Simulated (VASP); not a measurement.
# TiO2 (I4_1/amd) in VASP: notebook

Runs on TiO2. Level: r2SCAN+U. Tasks: single point.

Everything below comes from runs of VASP 6.6.1. Logs are shortened: lines on timing, memory, paths and dates and some standing lists are left out, and cuts for length are marked.

## Step 1: The cell of the first run

It takes space group I4_1/amd (No. 141, tetragonal). Conventional cell: a = 3.797 Å, b = 3.797 Å, c = 8.212 Å, α = 90.00°, β = 90.00°, γ = 90.00°. Within 2.3 Å of Ti (site symmetry -4m2) lie 6 O at 1.69 to 1.93 Å. Within 2.4 Å of O (site symmetry 2mm) lie 3 Ti at 1.69 to 1.93 Å and 2 O at 2.32 Å.

## Step 2: Single point, r2SCAN+U (strain -0.1500 x Voigt [0, 0, 1, 0, 0, 0])

Input file POSCAR:

```
TiO2
1.0
   -1.8983179345      1.8983179345      4.1060957613
    1.8983179345     -1.8983179345      4.1060957613
    1.8983179345      1.8983179345     -4.1060957613
Ti O
2 4
Direct
    0.0000000000      0.0000000000      0.0000000000
    0.7500000000      0.2500000000      0.5000000000
    0.2061136456      0.2061136456      0.0000000000
    0.9561136456      0.4561136456      0.5000000000
    0.5438863544      0.0438863544      0.5000000000
    0.7938863544      0.7938863544      0.0000000000
```

Input file INCAR.step1:

```
SYSTEM = TiO2
PREC = Accurate ; ENCUT = 520
ISMEAR = 0 ; SIGMA = 0.05
LREAL = .False. ; LASPH = .True.
NELM = 150 ; LMAXMIX = 4
LDAU = .True. ; LDAUTYPE = 2
LDAUL = 2 -1 ; LDAUU = 4 0
LDAUJ = 0 0 ; NBANDS = 33
GGA = PE ; ALGO = Normal
EDIFF = 1E-4 ; LWAVE = .True.
LCHARG = .False.
```

Input file INCAR.step2:

```
SYSTEM = TiO2
PREC = Accurate ; ENCUT = 520
EDIFF = 1E-7 ; ISMEAR = 0
SIGMA = 0.05 ; LREAL = .False.
LASPH = .True. ; NELM = 150
ALGO = Normal ; ISIF = 2
LWAVE = .False. ; LCHARG = .False.
LMAXMIX = 4 ; LDAU = .True.
LDAUTYPE = 2 ; LDAUL = 2 -1
LDAUU = 4 0 ; LDAUJ = 0 0
LDAUPRINT = 1 ; METAGGA = R2SCAN
LMIXTAU = .True. ; NBANDS = 33
ISTART = 1
```

Input file KPOINTS:

```
regular mesh
0
Gamma
  8 8 8
  0 0 0
```

Potentials or basis: VASP PAW PBE potentials, release 64 (Ti_sv, O).

Launch:

```console
$ cat potpaw_PBE.64/Ti_sv/POTCAR potpaw_PBE.64/O/POTCAR > POTCAR
$ cp INCAR.step1 INCAR
$ mpirun -np 1 vasp_std > vasp.out
$ cp INCAR.step2 INCAR
$ mpirun -np 1 vasp_std > vasp.out
```

OUTCAR:

```text
SYSTEM = TiO2
   PREC = Accurate
   ENCUT = 520
   EDIFF = 1E-7
   ISMEAR = 0
   LREAL = .False.
   LASPH = .True.
   NELM = 150
   ISIF = 2
   METAGGA = R2SCAN
   ISTART = 1

 ion  position               nearest neighbor table
   1  0.000  0.000  0.000-   3 1.69   6 1.69   4 1.93   5 1.93   5 1.93   4 1.93   2 2.80   2 2.80
                             2 2.80   2 2.80
   2  0.750  0.250  0.500-   4 1.69   5 1.69   3 1.93   6 1.93   6 1.93   3 1.93   1 2.80   1 2.80
                             1 2.80   1 2.80
   3  0.206  0.206  0.000-   1 1.69   2 1.93   2 1.93
   4  0.956  0.456  0.500-   2 1.69   1 1.93   1 1.93
   5  0.544  0.044  0.500-   2 1.69   1 1.93   1 1.93
   6  0.794  0.794  0.000-   1 1.69   2 1.93   2 1.93

  LATTYP: Found a body centered tetragonal cell.
 ALAT       =     3.7966358690
 C/A-ratio  =     2.1630179469

  Lattice vectors:

 A1 = (  -1.8983179345,   1.8983179345,   4.1060957613)
 A2 = (   1.8983179345,  -1.8983179345,   4.1060957613)
 A3 = (   1.8983179345,   1.8983179345,  -4.1060957613)

Analysis of symmetry for initial positions (statically):
=====================================================================
 Subroutine PRICEL returns:
 Original cell was already a primitive cell.

 Routine SETGRP: Setting up the symmetry group for a
 body centered tetragonal supercell.

 Subroutine GETGRP returns: Found 16 space group operations
 (whereof  8 operations were pure point group operations)
 out of a pool of 16 trial point group operations.

The static configuration has the point symmetry D_2d.
 The point group associated with its full space group is D_4h.

Analysis of symmetry for dynamics (positions and initial velocities):
=====================================================================
 Subroutine PRICEL returns:
 Original cell was already a primitive cell.

 Routine SETGRP: Setting up the symmetry group for a
 body centered tetragonal supercell.

 Subroutine GETGRP returns: Found 16 space group operations
 (whereof  8 operations were pure point group operations)
 out of a pool of 16 trial point group operations.

The dynamic configuration has the point symmetry D_2d.
 The point group associated with its full space group is D_4h.

 Subroutine INISYM returns: Found 16 space group operations
 (whereof  8 operations are pure point group operations),
 and found     1 'primitive' translations

----------------------------------------------------------------------------------------

                                     Primitive cell

  volume of cell :      59.1871

  direct lattice vectors                    reciprocal lattice vectors
    -1.898317935  1.898317935  4.106095761     0.000000000  0.263391074  0.121770175
     1.898317935 -1.898317935  4.106095761     0.263391074  0.000000000  0.121770175
     1.898317935  1.898317935 -4.106095761     0.263391074  0.263391074  0.000000000

  length of vectors
     4.905837784  4.905837784  4.905837784     0.290177245  0.290177245  0.372491229

  position of ions in fractional coordinates (direct lattice)
     0.000000000  0.000000000  0.000000000
     0.750000000  0.250000000  0.500000000
     0.206113646  0.206113646  0.000000000
     0.956113646  0.456113646  0.500000000
     0.543886354  0.043886354  0.500000000
     0.793886354  0.793886354  0.000000000

[... 106 lines left out ...]
   angular momentum for each species LDAUL =     2   -1
   U (eV)           for each species LDAUU =   4.0  0.0
   J (eV)           for each species LDAUJ =   0.0  0.0
   METAGGA = R2SCAN    functional components
   LHFCALC =     F    Hartree Fock is set to
   AEXX    =    0.0000 exact exchange contribution
   IVDW    =     0    specifies the selected vdW correction
   LEPSILON=     F    determine dielectric tensor
   LRPA    =     F    only Hartree local field effects (RPA)
 non-spin polarized calculation
 Gauss-broadening in eV      SIGMA  =   0.05
  energy-cutoff  :      520.00
  volume of cell :       59.19
 maximum number of plane-waves:      1610
   NGX = 19   NGY = 19   NGZ = 19

atom =   1  type =  1  l = 2

 onsite density matrix

spin component  1

  0.0738  0.0000  0.0000  0.0000  0.0000
  0.0000  0.1380 -0.0000  0.0000 -0.0000
  0.0000 -0.0000  0.3918  0.0000  0.0000
  0.0000  0.0000  0.0000  0.1380  0.0000
  0.0000 -0.0000  0.0000  0.0000  0.2231

spin component  2

  0.0738  0.0000  0.0000  0.0000  0.0000
  0.0000  0.1380 -0.0000  0.0000 -0.0000
  0.0000 -0.0000  0.3918  0.0000  0.0000
  0.0000  0.0000  0.0000  0.1380  0.0000
  0.0000 -0.0000  0.0000  0.0000  0.2231

 occupancies and eigenvectors

  o =  0.0738  v =  1.0000  0.0000  0.0000  0.0000  0.0000  0.0000  0.0000  0.0000  0.0000  0.0000      0.0000  0.0000  0.0000  0.0000  0.0000  0.0000  0.0000  0.0000  0.0000  0.0000
  o =  0.0738  v =  0.0000  0.0000  0.0000  0.0000  0.0000  1.0000  0.0000  0.0000  0.0000  0.0000      0.0000  0.0000  0.0000  0.0000  0.0000  0.0000  0.0000  0.0000  0.0000  0.0000
  o =  0.1380  v =  0.0000 -0.9831  0.0000 -0.1829  0.0000  0.0000  0.0000  0.0000  0.0000  0.0000      0.0000  0.0000  0.0000  0.0000  0.0000  0.0000  0.0000  0.0000  0.0000  0.0000
  o =  0.1380  v =  0.0000  0.0000  0.0000  0.0000  0.0000  0.0000 -0.9831  0.0000 -0.1829  0.0000      0.0000  0.0000  0.0000  0.0000  0.0000  0.0000  0.0000  0.0000  0.0000  0.0000
  o =  0.1380  v =  0.0000  0.1829  0.0000 -0.9831  0.0000  0.0000  0.0000  0.0000  0.0000  0.0000      0.0000  0.0000  0.0000  0.0000  0.0000  0.0000  0.0000  0.0000  0.0000  0.0000
  o =  0.1380  v =  0.0000  0.0000  0.0000  0.0000  0.0000  0.0000  0.1829  0.0000 -0.9831  0.0000      0.0000  0.0000  0.0000  0.0000  0.0000  0.0000  0.0000  0.0000  0.0000  0.0000
  o =  0.2231  v =  0.0000  0.0000  0.0000  0.0000  0.0000  0.0000  0.0000  0.0000  0.0000  1.0000      0.0000  0.0000  0.0000  0.0000  0.0000  0.0000  0.0000  0.0000  0.0000  0.0000
  o =  0.2231  v =  0.0000  0.0000  0.0000  0.0000  1.0000  0.0000  0.0000  0.0000  0.0000  0.0000      0.0000  0.0000  0.0000  0.0000  0.0000  0.0000  0.0000  0.0000  0.0000  0.0000
  o =  0.3918  v =  0.0000 -0.0000 -1.0000 -0.0000  0.0000  0.0000  0.0000  0.0000  0.0000  0.0000      0.0000  0.0000  0.0000  0.0000  0.0000  0.0000  0.0000  0.0000  0.0000  0.0000
  o =  0.3918  v =  0.0000  0.0000  0.0000  0.0000  0.0000  0.0000 -0.0000 -1.0000 -0.0000  0.0000      0.0000  0.0000  0.0000  0.0000  0.0000  0.0000  0.0000  0.0000  0.0000  0.0000

atom =   2  type =  1  l = 2

 onsite density matrix

spin component  1

  0.0738  0.0000  0.0000  0.0000  0.0000
  0.0000  0.1380 -0.0000  0.0000  0.0000
  0.0000 -0.0000  0.3918  0.0000  0.0000
  0.0000  0.0000  0.0000  0.1380  0.0000
  0.0000  0.0000  0.0000  0.0000  0.2231

spin component  2

  0.0738  0.0000  0.0000  0.0000  0.0000
  0.0000  0.1380 -0.0000  0.0000  0.0000
  0.0000 -0.0000  0.3918  0.0000  0.0000
  0.0000  0.0000  0.0000  0.1380  0.0000
  0.0000  0.0000  0.0000  0.0000  0.2231

 occupancies and eigenvectors

  o =  0.0738  v =  1.0000  0.0000  0.0000  0.0000  0.0000  0.0000  0.0000  0.0000  0.0000  0.0000      0.0000  0.0000  0.0000  0.0000  0.0000  0.0000  0.0000  0.0000  0.0000  0.0000
  o =  0.0738  v =  0.0000  0.0000  0.0000  0.0000  0.0000  1.0000  0.0000  0.0000  0.0000  0.0000      0.0000  0.0000  0.0000  0.0000  0.0000  0.0000  0.0000  0.0000  0.0000  0.0000
  o =  0.1380  v =  0.0000  0.2178 -0.0000 -0.9760 -0.0000  0.0000  0.0000  0.0000  0.0000  0.0000      0.0000  0.0000  0.0000  0.0000  0.0000  0.0000  0.0000  0.0000  0.0000  0.0000
  o =  0.1380  v =  0.0000  0.0000  0.0000  0.0000  0.0000  0.0000  0.2178 -0.0000 -0.9760 -0.0000      0.0000  0.0000  0.0000  0.0000  0.0000  0.0000  0.0000  0.0000  0.0000  0.0000
  o =  0.1380  v =  0.0000 -0.9760 -0.0000 -0.2178  0.0000  0.0000  0.0000  0.0000  0.0000  0.0000      0.0000  0.0000  0.0000  0.0000  0.0000  0.0000  0.0000  0.0000  0.0000  0.0000
  o =  0.1380  v =  0.0000  0.0000  0.0000  0.0000  0.0000  0.0000 -0.9760 -0.0000 -0.2178  0.0000      0.0000  0.0000  0.0000  0.0000  0.0000  0.0000  0.0000  0.0000  0.0000  0.0000
  o =  0.2231  v =  0.0000 -0.0000  0.0000  0.0000 -1.0000  0.0000  0.0000  0.0000  0.0000  0.0000      0.0000  0.0000  0.0000  0.0000  0.0000  0.0000  0.0000  0.0000  0.0000  0.0000
  o =  0.2231  v =  0.0000  0.0000  0.0000  0.0000  0.0000  0.0000 -0.0000  0.0000  0.0000 -1.0000      0.0000  0.0000  0.0000  0.0000  0.0000  0.0000  0.0000  0.0000  0.0000  0.0000
  o =  0.3918  v =  0.0000  0.0000 -1.0000  0.0000 -0.0000  0.0000  0.0000  0.0000  0.0000  0.0000      0.0000  0.0000  0.0000  0.0000  0.0000  0.0000  0.0000  0.0000  0.0000  0.0000
  o =  0.3918  v =  0.0000  0.0000  0.0000  0.0000  0.0000  0.0000  0.0000 -1.0000  0.0000 -0.0000      0.0000  0.0000  0.0000  0.0000  0.0000  0.0000  0.0000  0.0000  0.0000  0.0000

 number of electron      48.0000005 magnetization

 Free energy of the ion-electron system (eV)
  ---------------------------------------------------
  ext. energy  EPLUGINS =         0.00000000
  ---------------------------------------------------
  free energy    TOTEN  =       -60.41226779 eV

  energy without entropy =      -60.41226779  energy(sigma->0) =      -60.41226779

 E-fermi :   4.8020     XC(G=0): -12.2071

 val. band max:        4.4094474522   @ k =  -0.1250   0.1250   0.0000
 cond. band min:       7.9197378013   @ k =   0.0000   0.0000   0.0000
 fundamental gap:      3.5102903491
 Fermi energy:         4.8019659289

 k-point     1 :       0.0000    0.0000    0.0000
  band No.  band energies     occupation
      1     -54.0812      2.00000
      2     -53.9018      2.00000
      3     -30.2220      2.00000
      4     -29.4033      2.00000
      5     -29.2807      2.00000
      6     -29.2807      2.00000
[... 853 lines left out ...]
     32      13.1129      0.00000
     33      14.1068      0.00000

 [... further k-points ...]
[... 5 lines left out ...]
  --------------------------------------------------------------------------------------
  -------------------------------------------------------------------------------------
  Total       12.6678147     12.6678147     59.5016124      0.0000000      0.0000000      0.0000000
  in kB      342.9140812    342.9140812   1610.6914382      0.0000000      0.0000000      0.0000000
  external PRESSURE =     765.5065335 kB  Pullay stress =       0.0000000 kB

 VOLUME and BASIS-vectors are now :
 -----------------------------------------------------------------------------
  energy-cutoff  :      520.00
  volume of cell :       59.19
      direct lattice vectors                 reciprocal lattice vectors
    -1.898317935  1.898317935  4.106095761     0.000000000  0.263391074  0.121770175
     1.898317935 -1.898317935  4.106095761     0.263391074  0.000000000  0.121770175
     1.898317935  1.898317935 -4.106095761     0.263391074  0.263391074  0.000000000

 POSITION                                       TOTAL-FORCE (eV/Angst)
 -----------------------------------------------------------------------------------
      0.00000      0.00000      0.00000         0.000000      0.000000      0.000000
     -0.00000      1.89832      2.05305         0.000000      0.000000      0.000000
      0.00000      0.00000      1.69264        -0.000000      0.000000      7.810975
      0.00000      1.89832      3.74569         0.000000     -0.000000      7.810975
     -0.00000      1.89832      0.36040         0.000000     -0.000000     -7.810975
      0.00000      0.00000      6.51955        -0.000000      0.000000     -7.810975
 -----------------------------------------------------------------------------------
    total drift:                               -0.000000      0.000000     -0.000000

  FREE ENERGIE OF THE ION-ELECTRON SYSTEM (eV)
  ---------------------------------------------------
  free  energy   TOTEN  =       -60.4122677890 eV

  energy  without entropy=      -60.4122677890  energy(sigma->0) =      -60.41226779
```

Wall time 6.7 min (1 thread of AMD EPYC 9R45 (Zen 5), shared host); peak memory 0.24 GiB.

What came out:

- Free energy: -60.4123 eV
- Pressure: 76.6 GPa
- Largest force: 7.811 eV/Å
- Band gap on the k mesh: 3.51 eV (least direct gap 3.57 eV)

Forces on the atoms (eV/Å):
```
Ti   0.000  0.000  0.000
Ti   0.000  0.000  0.000
O    0.000  0.000  7.811
O    0.000  0.000  7.811
O    0.000  0.000 -7.811
O    0.000  0.000 -7.811
```

Stress tensor (GPa, compression positive):
```
 34.29   0.00   0.00
  0.00  34.29   0.00
  0.00   0.00 161.07
```

Levels at points of the mesh, in eV from the valence-band top:
| k point | band 20 | band 21 | band 22 | band 23 | band 24 | band 25 | band 26 | band 27 | band 28 | band 29 |
| --- | --- | --- | --- | --- | --- | --- | --- | --- | --- | --- |
| (0.00, 0.00, 0.00) | -0.82 | -0.82 | -0.31 | -0.31 | -0.06 | 3.51 | 5.21 | 6.17 | 6.20 | 6.20 |
| (0.50, 0.00, 0.00) | -2.23 | -1.75 | -0.91 | -0.56 | -0.12 | 4.90 | 5.56 | 5.63 | 5.92 | 6.62 |
| (0.50, 0.50, 0.00) | -2.97 | -1.78 | -1.78 | -0.03 | -0.03 | 5.61 | 5.61 | 6.02 | 6.02 | 6.98 |
| (0.50, 0.50, 0.50) | -1.20 | -0.90 | -0.90 | -0.36 | -0.36 | 4.30 | 4.30 | 6.35 | 6.35 | 6.36 |

Eigenvalues of the final occupation matrices:
| site | spin | trace | eigenvalues |
| --- | --- | --- | --- |
| site 1 d | 1 | 0.96 | 0.07 0.14 0.14 0.22 0.39 |
| site 1 d | 2 | 0.96 | 0.07 0.14 0.14 0.22 0.39 |
| site 2 d | 1 | 0.96 | 0.07 0.14 0.14 0.22 0.39 |
| site 2 d | 2 | 0.96 | 0.07 0.14 0.14 0.22 0.39 |

Caveat: the cell differs from its parent crystal (strain -0.1500 x Voigt [0, 0, 1, 0, 0, 0]); the stress differs along the axes, from 34 to 161 GPa; the PAW data sets were made with another functional, which shifts forces and pressure a little.

## Step 3: Single point, r2SCAN+U (strain -0.1125 x Voigt [0, 0, 1, 0, 0, 0])

Edit POSCAR of step 2 so:

```diff
@@ -2,5 +2,5 @@
 1.0
-   -1.8983179345      1.8983179345      4.1060957613
-    1.8983179345     -1.8983179345      4.1060957613
-    1.8983179345      1.8983179345     -4.1060957613
+   -1.8983179345      1.8983179345      4.2872470448
+    1.8983179345     -1.8983179345      4.2872470448
+    1.8983179345      1.8983179345     -4.2872470448
 Ti O
```

Input file INCAR.step1:

```
ALGO     = Normal         # electronic algorithm
EDIFF    = 1E-4           # SCF threshold, eV
ENCUT    = 520            # plane-wave cutoff, eV
GGA      = PE             # functional
ISMEAR   = 0              # smearing method
LASPH    = True           # aspherical terms in the spheres
LCHARG   = False          # write CHGCAR
LDAU     = True           # DFT+U
LDAUJ    = 0 0          
LDAUL    = 2 -1           # shell
LDAUTYPE = 2            
LDAUU    = 4 0            # U, eV
LMAXMIX  = 4              # l up to which the mixer works
LREAL    = False          # projectors in reciprocal space
LWAVE    = True           # write WAVECAR
NBANDS   = 33             # bands
NELM     = 150            # most SCF steps
PREC     = Accurate       # precision mode
SIGMA    = 0.05           # smearing width, eV
```

Input file INCAR.step2:

```
ALGO     = Normal         # electronic algorithm
EDIFF    = 1E-7           # SCF threshold, eV
ENCUT    = 520            # plane-wave cutoff, eV
ISIF     = 2              # what is computed and relaxed
ISMEAR   = 0              # smearing method
ISTART   = 1            
LASPH    = True           # aspherical terms in the spheres
LCHARG   = False          # write CHGCAR
LDAU     = True           # DFT+U
LDAUJ    = 0 0          
LDAUL    = 2 -1           # shell
LDAUPRINT= 1            
LDAUTYPE = 2            
LDAUU    = 4 0            # U, eV
LMAXMIX  = 4              # l up to which the mixer works
LMIXTAU  = True         
LREAL    = False          # projectors in reciprocal space
LWAVE    = False          # write WAVECAR
METAGGA  = R2SCAN         # meta-GGA
NBANDS   = 33             # bands
NELM     = 150            # most SCF steps
PREC     = Accurate       # precision mode
SIGMA    = 0.05           # smearing width, eV
```

Input file KPOINTS:

```
k-points
0
Gamma
  8 8 8
```

Potentials or basis: VASP PAW PBE potentials, release 64 (Ti_sv, O).

Launch:

```console
$ cat potpaw_PBE.64/Ti_sv/POTCAR potpaw_PBE.64/O/POTCAR > POTCAR
$ cp INCAR.step1 INCAR
$ mpirun -np 1 vasp_std > vasp.out
$ cp INCAR.step2 INCAR
$ mpirun -np 1 vasp_std > vasp.out
```

It took 8.4 min on 1 thread of AMD EPYC 9R45 (Zen 5), shared host; peak memory 0.28 GiB.

Results (log left out):

```yaml
Free_energy: -62.5108 eV
Pressure: 50.2 GPa
Largest_force: 4.738 eV/Å
Band_gap_on_the_k_mesh: 3.53 eV (least direct gap 3.80 eV)
```

Forces on the atoms (eV/Å):
```
Ti   0.000  0.000  0.000
Ti   0.000  0.000  0.000
O    0.000  0.000  4.738
O    0.000  0.000  4.738
O    0.000  0.000 -4.738
O    0.000  0.000 -4.738
```

Stress tensor (GPa, compression positive):
```
25.65  0.00  0.00
 0.00 25.65  0.00
 0.00  0.00 99.26
```

Levels at points of the mesh, in eV from the valence-band top:
```
           k point  band 22  band 23  band 24  band 25  band 26  band 27
(0.00, 0.00, 0.00)    -0.28    -0.28    -0.28     3.53     4.90     5.89
(0.50, 0.00, 0.00)    -0.95    -0.50    -0.27     4.81     5.33     5.36
(0.50, 0.50, 0.00)    -1.77     0.00     0.00     5.33     5.33     5.72
(0.50, 0.50, 0.50)    -1.07    -0.13    -0.13     4.18     4.18     5.92
```

Eigenvalues of the final occupation matrices:
| site | spin | trace | eigenvalues |
| --- | --- | --- | --- |
| site 1 d | 1 | 0.89 | 0.08 0.12 0.12 0.23 0.34 |
| site 1 d | 2 | 0.89 | 0.08 0.12 0.12 0.23 0.34 |
| site 2 d | 1 | 0.89 | 0.08 0.12 0.12 0.23 0.34 |
| site 2 d | 2 | 0.89 | 0.08 0.12 0.12 0.23 0.34 |

Caveat: the cell differs from its parent crystal (strain -0.1125 x Voigt [0, 0, 1, 0, 0, 0]); the stress differs along the axes, from 26 to 99 GPa; the PAW data sets were made with another functional, which shifts forces and pressure a little.
